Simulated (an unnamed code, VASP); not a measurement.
**One calculation of AlNi, two programs**

```
Al Ni
1.0
     0.00000   -2.89272    0.00000
     0.00000    0.00000   -2.89272
     9.87817   -1.20530   -1.20530
Al Ni
3 3
Direct
  0.72546 0.72546 0.65889
  0.96950 0.96950 0.07321
  0.84748 0.84748 0.36605
  0.16445 0.16445 0.80531
  0.40849 0.40849 0.21963
  0.28647 0.28647 0.51247
```

Alike in both runs: task single point; functional PBE; k mesh 15 × 15 × 5; occupations gaussian, width 0.15 eV; no spin polarisation.

|  | VASP | unnamed code |
| --- | --- | --- |
| version | VASP 6.6.1 | unnamed code |
| potentials or method | VASP PAW PBE potentials, release 64 (Al, Ni) | scalar-relativistic, plane waves, PAW |
| plane-wave cutoff (eV) | 520 | 520 |
| valence electrons in the cell | 39 | 63 |

VASP gave:

| Quantity | Value |
| --- | --- |
| gap on the k mesh at the Fermi level (eV) | none |
| pressure (GPa) | -5.1 |
| traceless stress, the component that is largest in VASP (GPa) | -0.69 |
| rms of the force components (eV/Å) | 0.264 |

Q: Which values does the unnamed code return?

A: gap on the k mesh at the Fermi level (eV): none; pressure (GPa): -5.3; traceless stress, the component that is largest in VASP (GPa): -0.71; rms of the force components (eV/Å): 0.267.

Atom by atom the forces differ by 0.005 eV/Å (rms over components). A gap of «none» marks a metal or a gap that the smearing closes. VASP's potentials hold 39 valence electrons a cell and the unnamed code's 63, so a difference there can come from the potentials and not from the codes.

Time and hardware:

- unnamed code: 22 s of wall time on 4 threads of an Intel Xeon Gold 6455B (Sapphire Rapids), started by `dft run input.yaml --threads 4 --pin off --max-ram 8192MiB --backend cpu --events-out ev --progress --plain --runs-dir out`.

Each time is that of a single run on a shared host, so it is rough. A time includes anything else that the run computed. The unnamed code was a development build. These times show the scale of the cost.
